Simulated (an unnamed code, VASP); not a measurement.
**Two plane-wave programs on PtSO**

```
Pt O S
1.0
     3.34289    0.00000    0.00000
    -1.67145    2.89503    0.00000
     0.00000    0.00000   29.10783
Pt O S
1 1 1
Direct
  0.00000 0.00000 0.31190
  0.33333 0.66667 0.34504
  0.66667 0.33333 0.27064
```

Alike in both runs: task single point; functional r2SCAN; k mesh 12 × 12 × 1; no spin polarisation.

|  | VASP | unnamed code |
| --- | --- | --- |
| version | VASP 6.6.1 | unnamed code |
| potentials or method | VASP PAW PBE potentials, release 64 (Pt, O, S) | plane waves, PAW |
| plane-wave cutoff (eV) | 520 | 500 |
| occupations | gaussian, width 0.01 eV | fixed |
| valence electrons in the cell | 22 | 30 |

```tsv
	VASP	unnamed code	unnamed code less VASP
gap on the k mesh at the Fermi level (eV)	1.50	1.53	+0.031
rms of the force components (eV/Å)	0.027	0.001	-0.0269
```

VASP's potentials were made for PBE, not for r2SCAN. Atom by atom the forces differ by 0.027 eV/Å (rms over components). VASP's potentials hold 22 valence electrons a cell and the unnamed code's 30, so a difference there can come from the potentials and not from the codes.

Neither program's run includes spin-orbit coupling.

Time and hardware:

- unnamed code: 17 s of wall time on 2 threads of an Arm Neoverse V2, started by `dft run input.yaml --threads 2 --pin off --max-ram 2764MiB --backend cpu --events-out ev --progress --plain --runs-dir out`.

Each run was timed once on a shared host, so it is rough. A run may also have computed things that aren't shown. The unnamed code was a development build. These times show the scale of the cost.
